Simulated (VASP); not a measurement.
# Al2Ru in VASP: a series of runs, part 2 of 3

VASP 6.6.1.

## (3) Single point, PBEsol (strain along c alone, the other axes held: +2.0 %, then relaxed in part)

INCAR

```
PREC = Accurate
ENCUT = 520
EDIFF = 1E-6
ISMEAR = 0
SIGMA = 0.01
LREAL = F
LASPH = T
NELM = 60
ALGO = Normal
ISIF = 2
LWAVE = F
LCHARG = F
GGA = PS
NBANDS = 29
KPAR = 2
```

KPOINTS

```
Automatic mesh
0
Gamma
  10 10 10
```

POSCAR

```
Al2Ru
1.0
    0.0348887314      4.0468354019      4.3850793490
    2.3626917426      0.0205655998      4.3850793490
    2.3975804740      4.0674010017      0.0000000000
Al Ru
4 2
Direct
    0.0804684108      0.4203898657      0.0767168913
    0.4203898657      0.0804684108      0.4224248322
    0.1695315892      0.8296101343      0.1732831087
    0.8296101343      0.1695315892      0.8275751678
    0.7497739425      0.7497739425      0.7502260575
    0.5002260575      0.5002260575      0.4997739425
```

Potentials or basis: VASP PAW PBE potentials, release 64 (Al, Ru_pv).

Launch:

```console
$ cat potpaw_PBE.64/Al/POTCAR potpaw_PBE.64/Ru_pv/POTCAR > POTCAR
$ mpirun -np 2 vasp_std > vasp.out
```

OUTCAR:

```text
PREC = Accurate
   ENCUT = 520
   EDIFF = 1E-6
   ISMEAR = 0
   LREAL = F
   LASPH = T
   NELM = 60
   ISIF = 2
   GGA = PS

 ion  position               nearest neighbor table
   1  0.080  0.420  0.077-   6 2.57   6 2.57   3 2.60   3 2.61   5 2.66   2 2.68   2 2.69   5 2.71
                             5 2.77   2 2.78   4 3.19   4 3.19   4 3.23   4 3.23
   2  0.420  0.080  0.422-   6 2.57   6 2.57   4 2.60   4 2.61   5 2.66   1 2.68   1 2.69   5 2.71
                             5 2.77   1 2.78   3 3.19   3 3.19   3 3.23   3 3.23
   3  0.170  0.830  0.173-   5 2.57   5 2.57   1 2.60   1 2.61   6 2.66   4 2.68   4 2.69   6 2.71
                             6 2.77   4 2.78   2 3.19   2 3.19   2 3.23   2 3.23
   4  0.830  0.170  0.828-   5 2.57   5 2.57   2 2.60   2 2.61   6 2.66   3 2.68   3 2.69   6 2.71
                             6 2.77   3 2.78   1 3.19   1 3.19   1 3.23   1 3.23
   5  0.750  0.750  0.750-   3 2.57   4 2.57   4 2.57   3 2.57   2 2.66   1 2.66   1 2.71   2 2.71
                             1 2.77   2 2.77   6 3.20   6 3.20   6 3.22   6 3.22
   6  0.500  0.500  0.500-   1 2.57   2 2.57   2 2.57   1 2.57   4 2.66   3 2.66   3 2.71   4 2.71
                             3 2.77   4 2.77   5 3.20   5 3.20   5 3.22   5 3.22

  LATTYP: Found a base centered monoclinic cell.
 ALAT       =     4.7255624912
 B/A-ratio  =     1.8558973063
 C/A-ratio  =     0.9841694590
 COS(beta)  =    -0.4929674037

  Lattice vectors:

 A1 = (   2.3626917426,   0.0205655998,   4.3850793490)
 A2 = (   2.3626917426,   0.0205655998,  -4.3850793490)
 A3 = (  -2.3278030112,   4.0262698021,   0.0000000000)

Analysis of symmetry for initial positions (statically):
=====================================================================
 Subroutine PRICEL returns:
 Original cell was already a primitive cell.

 Routine SETGRP: Setting up the symmetry group for a
 base centered monoclinic supercell.

 Subroutine GETGRP returns: Found  4 space group operations
 (whereof  2 operations were pure point group operations)
 out of a pool of  4 trial point group operations.

The static configuration has the point symmetry C_2 .
 The point group associated with its full space group is C_2h.

Analysis of symmetry for dynamics (positions and initial velocities):
=====================================================================
 Subroutine PRICEL returns:
 Original cell was already a primitive cell.

 Routine SETGRP: Setting up the symmetry group for a
 base centered monoclinic supercell.

 Subroutine GETGRP returns: Found  4 space group operations
 (whereof  2 operations were pure point group operations)
 out of a pool of  4 trial point group operations.

The dynamic configuration has the point symmetry C_2 .
 The point group associated with its full space group is C_2h.

 Subroutine INISYM returns: Found  4 space group operations
 (whereof  2 operations are pure point group operations),
 and found     1 'primitive' translations

----------------------------------------------------------------------------------------

                                     Primitive cell

  volume of cell :      83.8489

  direct lattice vectors                    reciprocal lattice vectors
     0.034888731  4.046835402  4.385079349    -0.212714445  0.125387194  0.114023022
     2.362691743  0.020565600  4.385079349     0.212714445 -0.125387194  0.114023022
     2.397580474  4.067401002  0.000000000     0.210563391  0.121738015 -0.114023022

  length of vectors
     5.967161376  4.981130003  4.721455606     0.271975428  0.271975428  0.268623036

[... 47 lines left out ...]
  0.200000 -0.000000  0.000000      4.000000
  0.300000 -0.000000 -0.000000      4.000000
  0.400000 -0.000000  0.000000      4.000000
  0.500000  0.000000  0.000000      2.000000
[... 16 lines left out ...]
  0.300000  0.300000  0.000000      2.000000
  0.400000  0.300000 -0.000000      4.000000
 [... further k-points ...]
   k-points           NKPTS =    282   k-points in BZ     NKDIM =    282   number of bands    NBANDS=     29
   number of dos      NEDOS =    301   number of ions     NIONS =      6
   total plane-waves  NPLWV =  69120
   dimension x,y,z NGX =    48 NGY =   40 NGZ =   36
   dimension x,y,z NGXF=    96 NGYF=   80 NGZF=   72
   ions per type =               4   2
   NGX,Y,Z   is equivalent  to a cutoff of  13.37, 13.35, 12.68 a.u.
   NGXF,Y,Z  is equivalent  to a cutoff of  26.75, 26.70, 25.35 a.u.
 SYSTEM =  unknown system
   PREC   = accura    normal or accurate (medium, high low for compatibility)
   ISTART =      0    job   : 0-new  1-cont  2-samecut
   ICHARG =      2    charge: 1-file 2-atom 10-const
   ISPIN  =      1    spin polarized calculation?
   LNONCOLLINEAR =      F non collinear calculations
   LSORBIT =      F    spin-orbit coupling
   LASPH  =      T    aspherical Exc in radial PAW
   ENCUT  =  520.0 eV  38.22 Ry    6.18 a.u.  11.09  9.26  8.78*2*pi/ulx,y,z
   NELM   =     60;   NELMIN=  2; NELMDL= -5     # of ELM steps
   EDIFF  = 0.1E-05   stopping-criterion for ELM
   LREAL  =      F    real-space projection
   EDIFFG = 0.1E-04   stopping-criterion for IOM
   NSW    =      0    number of steps for IOM
   IBRION =     -1    ionic relax: 0-MD 1-quasi-New 2-CG
   NFREE  =      0    steps in history (QN), initial steepest desc. (CG)
   ISIF   =      2    stress and relaxation
   ISYM   =      2    0-nonsym 1-usesym 2-fastsym
   POTIM  = 0.5000    time-step for ionic-motion
   TEBEG  =    0.0;   TEEND  =   0.0 temperature during run
   PSTRESS=    0.0 pullay stress
   NELECT =      40.0000    total number of electrons
   NUPDOWN=      -1.0000    fix difference up-down
   EMIN   =  10.00;   EMAX   =-10.00  energy-range for DOS
   EFERMI =   0.00;   METHOD = LEGACY
   ISMEAR =     0;   SIGMA  =   0.01  broadening in eV -4-tet -1-fermi 0-gaus
   EFERMI_NEDOS =   21; number of points for ismear=-14 and -15
   IALGO  =     38    algorithm
   IMIX   =      4    mixing-type and parameters
     AMIX     =   0.40;   BMIX     =  1.00
     AMIX_MAG =   1.60;   BMIX_MAG =  1.00
  volume/ion in A,a.u.               =      13.97        94.31
  Fermi-wavevector in a.u.,A,eV,Ry     =   1.279172  2.417285 22.262961  1.636281
  Thomas-Fermi vector in A             =   2.411673
   LORBIT       =      0    0 simple, 1 ext, 2 COOP (PROOUT), +10 PAW based schemes
   GGA     = PS    functional components
   LHFCALC =     F    Hartree Fock is set to
   AEXX    =    0.0000 exact exchange contribution
   IVDW    =     0    specifies the selected vdW correction
   LEPSILON=     F    determine dielectric tensor
   LRPA    =     F    only Hartree local field effects (RPA)
 non-spin polarized calculation
 Gauss-broadening in eV      SIGMA  =   0.01
  energy-cutoff  :      520.00
  volume of cell :       83.85
 maximum number of plane-waves:      2275
 NGX is ok and might be reduce to    48
   NGX = 23   NGY = 19   NGZ = 17

 number of electron      39.9999999 magnetization

 Free energy of the ion-electron system (eV)
  ---------------------------------------------------
  ext. energy  EPLUGINS =         0.00000000
  ---------------------------------------------------
  free energy    TOTEN  =       -40.80155190 eV

  energy without entropy =      -40.80155190  energy(sigma->0) =      -40.80155190

 E-fermi :  10.3957     XC(G=0): -11.9266

 val. band max:       10.3510177382   @ k =   0.0000   0.0000   0.0000
 cond. band min:      10.4451459251   @ k =   0.0000   0.3000   0.3000
 fundamental gap:      0.0941281869
 Fermi energy:        10.3956861002

 k-point     1 :       0.0000    0.0000    0.0000
  band No.  band energies     occupation
      1     -32.2835      2.00000
      2     -32.2043      2.00000
      3     -32.1985      2.00000
      4     -32.1480      2.00000
      5     -32.1384      2.00000
      6     -32.1329      2.00000
[... 757 lines left out ...]
     28      15.0530      0.00000
     29      16.2706      0.00000

 [... further k-points ...]
[... 5 lines left out ...]
  --------------------------------------------------------------------------------------
  -------------------------------------------------------------------------------------
  Total       -1.3454355     -2.5545641     -0.8722192     -0.8549740      0.0000000      0.0000000
  in kB      -25.7084570    -48.8123722    -16.6662825    -16.3367634      0.0000000      0.0000000
  external PRESSURE =     -30.3957039 kB  Pullay stress =       0.0000000 kB

 VOLUME and BASIS-vectors are now :
 -----------------------------------------------------------------------------
  energy-cutoff  :      520.00
  volume of cell :       83.85
      direct lattice vectors                 reciprocal lattice vectors
     0.034888731  4.046835402  4.385079349    -0.212714445  0.125387194  0.114023022
     2.362691743  0.020565600  4.385079349     0.212714445 -0.125387194  0.114023022
     2.397580474  4.067401002  0.000000000     0.210563391  0.121738015 -0.114023022

 POSITION                                       TOTAL-FORCE (eV/Angst)
 -----------------------------------------------------------------------------------
      1.17999      0.64633      2.19630         0.000732     -0.000772      0.000428
      1.21759      3.42107      2.19630        -0.000732      0.000772      0.000428
      2.38149      1.40794      4.38132        -0.000732      0.000772     -0.000428
      2.41367      6.72686      4.38132         0.000732     -0.000772     -0.000428
      3.59637      6.10110      6.57564         0.000000      0.000000     -0.000159
      2.39758      4.06740      4.38706         0.000000      0.000000      0.000159
 -----------------------------------------------------------------------------------
    total drift:                               -0.000000     -0.000000      0.000000

  FREE ENERGIE OF THE ION-ELECTRON SYSTEM (eV)
  ---------------------------------------------------
  free  energy   TOTEN  =       -40.8015518987 eV

  energy  without entropy=      -40.8015518987  energy(sigma->0) =      -40.80155190
```

It took 10 min on 2 MPI ranks of AMD EPYC 7R43 (Zen 3), shared host; peak memory 0.6 GiB.

What came out:

- Free energy: -40.8016 eV
- Pressure: -3.0 GPa

Caveat: the cell differs from its parent crystal (strain along c alone, the other axes held: +2.0 %, then relaxed in part); the cell stands under tension; the PAW data sets were made with another functional, which shifts forces and pressure a little.

## (4) Single point, PBEsol

This run uses another cell than the first one, of 13.97 Å³/atom.

INCAR

```
SYSTEM = Al2Ru
PREC = Accurate ; ENCUT = 520
EDIFF = 1E-6 ; ISMEAR = 0
SIGMA = 0.01 ; LREAL = .False.
LASPH = .True. ; NELM = 100
ALGO = Normal ; ISIF = 2
LWAVE = .False. ; LCHARG = .True.
GGA = PS ; LVHAR = .True.
NBANDS = 29 ; KPAR = 2
```

KPOINTS

```
Automatic mesh
0
Gamma
  10 10 10
  0 0 0
```

POSCAR is that of step 3.

Launch:

```console
$ cat potpaw_PBE.64/Al/POTCAR potpaw_PBE.64/Ru_pv/POTCAR > POTCAR
$ mpirun -np 2 vasp_std > vasp.out
```

Run time: 11 min. Hardware: 2 MPI ranks of AMD EPYC 7R43 (Zen 3), shared host; peak memory 0.61 GiB.

It converged, with:

* Free energy: -40.8016 eV
* Pressure: -3.0 GPa

Stress tensor (GPa, compression positive):
```
-2.57 -1.63  0.00
-1.63 -4.88  0.00
 0.00  0.00 -1.67
```

Levels at points of the mesh, in eV from the Fermi level:
```
           k point  band 16  band 17  band 18  band 19  band 20  band 21  band 22  band 23  band 24  band 25
(0.00, 0.00, 0.00)    -2.86    -1.99    -1.39    -1.23    -0.04     1.67     2.26     2.30     2.43     2.64
(0.50, 0.00, 0.00)    -2.50    -2.17    -2.14    -1.13    -0.90     0.33     0.66     1.67     3.20     4.19
(0.50, 0.50, 0.00)    -2.35    -1.58    -1.55    -1.48    -1.27     2.13     2.18     2.31     2.36     3.45
(0.00, 0.00, 0.50)    -2.52    -2.15    -2.06    -1.15    -0.89     0.27     0.75     1.74     3.28     4.16
(0.50, 0.00, 0.50)    -2.76    -2.26    -2.26    -1.43    -1.43     1.69     1.69     2.41     2.41     3.16
(0.00, 0.50, 0.50)    -2.82    -2.50    -2.50    -1.26    -1.26     0.31     0.31     4.62     4.62     4.71
```

Caveat: the cell stands under tension; the PAW data sets were made with another functional, which shifts forces and pressure a little.

(Part 2 of 3 ends here.)
